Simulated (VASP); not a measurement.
Crystal: Ga3S2.

```
CELL_PARAMETERS angstrom
4.43759 0.00000 0.00000
-2.21880 3.84307 0.00000
0.00000 0.00000 5.50414
ATOMIC_POSITIONS crystal
Ga 0.66667 0.33333 0.24227
Ga 0.66667 0.33333 0.75773
Ga 0.00000 0.00000 0.50000
S 0.00000 0.00000 0.00000
S 0.33333 0.66667 0.50000
```

The cell was generated, and may not be a known phase.

```yaml
Program: VASP 6.6.1
Task: relaxation of cell and atoms
Functional: PBE
Potentials_or_basis: VASP PAW PBE potentials, release 64 (Ga_d, S)
Cutoff: 600 eV
k_mesh: 6 × 6 × 4
Occupations: gaussian, width 0.1 eV
Spin: no spin polarisation
```

At the start: pressure 5.3 GPa; volume 18.77 Å³/atom.

Problem. How do energy, volume and symmetry change on relaxing?

Solution. Over 17 steps the energy falls by 71.8 meV/atom and the volume is 22.00 Å³/atom (+17.2 %); space group P-6m2 (No. 187, to 0.1 Å) before and after.

Step by step:
```tsv
step	energy change (eV)	largest force (eV/Å)	pressure (GPa)	volume (Å³)
1	0.0000	0.7234	5.32	93.87
2	-0.1874	0.4150	0.29	102.60
3	-0.1936	0.3558	-0.61	104.89
4	-0.2279	0.2411	-0.38	104.67
5	-0.2930	0.0923	0.76	103.88
6	-0.1971	0.9636	3.99	101.73
7	-0.2969	0.3139	1.37	103.45
8	-0.3203	0.2696	0.96	104.99
9	-0.3527	0.1591	-0.17	109.47
10	-0.3540	0.1354	-0.32	110.41
11	-0.3541	0.1241	-0.39	110.83
12	-0.3579	0.0791	-0.08	110.14
13	-0.3584	0.0596	0.10	109.84
14	-0.3584	0.0578	0.09	109.82
15	-0.3584	0.0542	0.13	109.76
16	-0.3584	0.0559	0.10	109.79
17	-0.3588	0.0271	0.01	110.01
```

Final structure:
```
Ga S
1.0
     4.32658    0.00000    0.00000
    -2.16329    3.74693    0.00000
     0.00000    0.00000    6.78614
Ga S
3 2
Direct
  0.66667 0.33333 0.20762
  0.66667 0.33333 0.79238
  0.00000 0.00000 0.50000
  0.00000 0.00000 0.00000
  0.33333 0.66667 0.50000
```

Caveat: the volume moved by over 15 % at a fixed basis, so the end points are rough.

Timing: the PBE cell relaxation behind this (5 atoms in its input) needed 9.2 min (wall time) on one MPI rank of Intel Xeon Platinum 8488C (Sapphire Rapids). Launch command: `mpirun -np 1 vasp_std > vasp.out`. The host was shared, so the time is rough.
